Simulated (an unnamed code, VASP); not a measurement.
# Zn: VASP beside the unnamed code

```
Zn
1.0
     2.71412    0.00000    0.00000
    -1.35706    2.35050    0.00000
     0.00000    0.00000   10.13458
Zn
4
Cartesian
  0.0000 0.0000 10.1346
  -1.3571 2.3505 5.0673
  0.0000 1.5670 2.5336
  1.3571 0.7835 7.6009
```

Alike in both runs: task single point; functional r2SCAN; k mesh 16 × 16 × 4; occupations fermi-dirac, width 0.1 eV; no spin polarisation.

|  | VASP | unnamed code |
| --- | --- | --- |
| version | VASP 6.6.1 | unnamed code |
| potentials or method | VASP PAW PBE potentials, release 64 (Zn) | plane waves (500 eV) with PAW, scalar-relativistic |
| plane-wave cutoff (eV) | 520 | 500 |
| valence electrons in the cell | 48 | 48 |

VASP gave:

* pressure (GPa): -7.3
* traceless stress, the component that is largest in VASP (GPa): 1.70

Question: What did the unnamed code give for the same quantities?

Answer: Pressure (GPa): -7.6; traceless stress, the component that is largest in VASP (GPa): 1.78.

VASP's potentials were made for PBE, not for r2SCAN.

How long it took:

- unnamed code: 35 s of wall time on 1 thread of an Intel Xeon Platinum 8259CL (Skylake/Cascade Lake), started by `dft run input.yaml --threads 1 --pin off --max-ram 3584MiB --backend cpu --events-out ev --progress --plain --runs-dir out`.

Each time is that of a single run on a host shared with other jobs, which can slow it. A time includes anything else that the run computed. The unnamed code was a development build.
